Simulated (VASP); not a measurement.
KH2Cl3:

```xyz
6
Lattice="2.8924 -5.2247 0.0000 2.8924 5.2247 0.0000 0.0000 0.0000 4.8275" Properties=species:S:1:pos:R:3 pbc="T T T"
K     0.0000    0.0000    0.0000
H     1.4462   -2.6124    2.4138
H     1.4462    2.6124    2.4138
Cl    2.8924    0.0000    2.4138
Cl    2.8924   -1.7543    0.0000
Cl    2.8924    1.7543    0.0000
```

The cell was generated, and may not be a known phase.

```yaml
Program: VASP 6.6.1
Task: relaxation of cell and atoms
Functional: PBE
Potentials_or_basis: VASP PAW PBE potentials, release 64 (K_sv, H, Cl)
Cutoff: 500 eV
k_mesh: 3 × 3 × 3
Occupations: gaussian, width 0.15 eV
Spin: no spin polarisation
```

At the start: pressure -2.5 GPa; volume 24.32 Å³/atom.

Task: Where does the relaxation end?

Result: Over 19 steps the energy falls by 434.2 meV/atom and the volume is 21.25 Å³/atom (-12.6 %); space group Cmmm (No. 65, to 0.1 Å) before and after.

Step by step:
```tsv
step	energy change (eV)	largest force (eV/Å)	pressure (GPa)	volume (Å³)
1	0.0000	0.2972	-2.48	145.91
2	-0.1409	0.3329	-1.96	138.09
3	-0.3462	0.3645	-0.05	122.22
4	0.0621	0.3417	10.19	93.96
5	-0.3705	0.3719	0.90	117.36
6	-0.5244	0.3437	1.36	114.46
7	-1.0346	0.4498	3.82	105.02
8	-0.2380	0.9184	23.18	83.49
9	-1.2597	0.2022	6.22	99.43
10	-1.2183	0.1695	10.61	93.35
11	-1.2794	0.0163	8.53	95.89
12	-1.3414	0.0970	8.68	95.98
13	-1.4745	0.3528	9.40	96.10
14	-1.5091	0.8349	12.43	95.60
15	-1.8272	0.7595	10.49	99.81
16	-2.1849	0.1913	6.45	112.25
17	-2.4052	0.1053	4.20	116.62
18	-2.5974	0.0469	0.83	125.44
19	-2.6055	0.0761	0.23	127.49
```

Final structure:
```yaml
crystal:
  lattice:
    - [2.62424, -7.68666, 0.00000]
    - [2.62424, 7.68666, 0.00000]
    - [0.00000, 0.00000, 3.16010]
  atoms:
    - { symbol: K, position: [0.00000, 0.00000, 0.00000] }
    - { symbol: H, position: [0.50000, 0.00000, 0.50000] }
    - { symbol: H, position: [0.00000, 0.50000, 0.50000] }
    - { symbol: Cl, position: [0.50000, 0.50000, 0.50000] }
    - { symbol: Cl, position: [0.70621, 0.29379, 0.00000] }
    - { symbol: Cl, position: [0.29379, 0.70621, 0.00000] }
```

Caveat: the k points lie up to 0.66 Å⁻¹ apart in the final cell; a cell axis changed by over 15 % at a fixed basis, so the end point is rough; the relaxation stopped at a loose force limit of 0.08 eV/Å, so its end isn't a converged minimum.

Run time: the PBE cell relaxation behind this (6 atoms in its input) took 10 min on one MPI rank of Intel Xeon 8481C. Command: `mpirun -np 1 vasp_std > vasp.out`. The host was shared with other jobs.
